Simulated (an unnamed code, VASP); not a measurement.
# Two plane-wave programs on MnF2

```xyz
3
Lattice="0.0000 2.6180 2.6180 2.6180 0.0000 2.6180 2.6180 2.6180 0.0000" Properties=species:S:1:pos:R:3 pbc="T T T"
Mn    0.0000    0.0000    0.0000
F     1.3090    1.3090    1.3090
F     3.9270    3.9270    3.9270
```

Change from the starting cell: relaxed end of: species swapped into the BaF2 type (Fm-3m, No. 225).

Alike in both runs: functional PBE; k mesh 10 × 10 × 10; occupations gaussian, width 0.02 eV; collinear spin.

The unnamed code relaxed the structure, and its values are those at the end. VASP's run is a single point on that final structure, the one shown.

```csv
,VASP,unnamed code
version,VASP 6.6.1,unnamed code
potentials or method,"VASP PAW PBE potentials, release 64 (Mn_pv, F)","scalar-relativistic, plane waves, PAW"
plane-wave cutoff (eV),520,420
valence electrons in the cell,27,29
```

```csv
,VASP,unnamed code,unnamed code less VASP
gap on the k mesh at the Fermi level (eV),1.95,1.92,-0.028
least direct gap on the mesh (eV),1.95,1.92,-0.028
pressure (GPa),-0.2,0.0,+0.19
net moment per atom (μB),1.67,1.67,0.000
size of the moment on the site where the two differ most (μB),4.61,4.35,-0.258
```

Site moments also hang on the region over which each program counts them. VASP's potentials hold 27 valence electrons a cell and the unnamed code's 29, so a difference there can come from the potentials and not from the codes.

Cost of the runs:

|  | unnamed code | VASP |
| --- | --- | --- |
| wall time | 10 s | not given |
| run on | 1 thread | 1 core |
| processor | Arm Neoverse V2 | virtual AMD Turin |
| launch command | `dft run input.yaml --threads 1 --pin off --max-ram 3072MiB --backend cpu --events-out ev --progress --plain --runs-dir out` | `mpirun -np 1 vasp_std > vasp.out` |

Each run was timed once on a host shared with other jobs, which can slow it. The unnamed code's time covers its whole relaxation, of 2 steps. The unnamed code was a development build. These times show the scale of the cost.
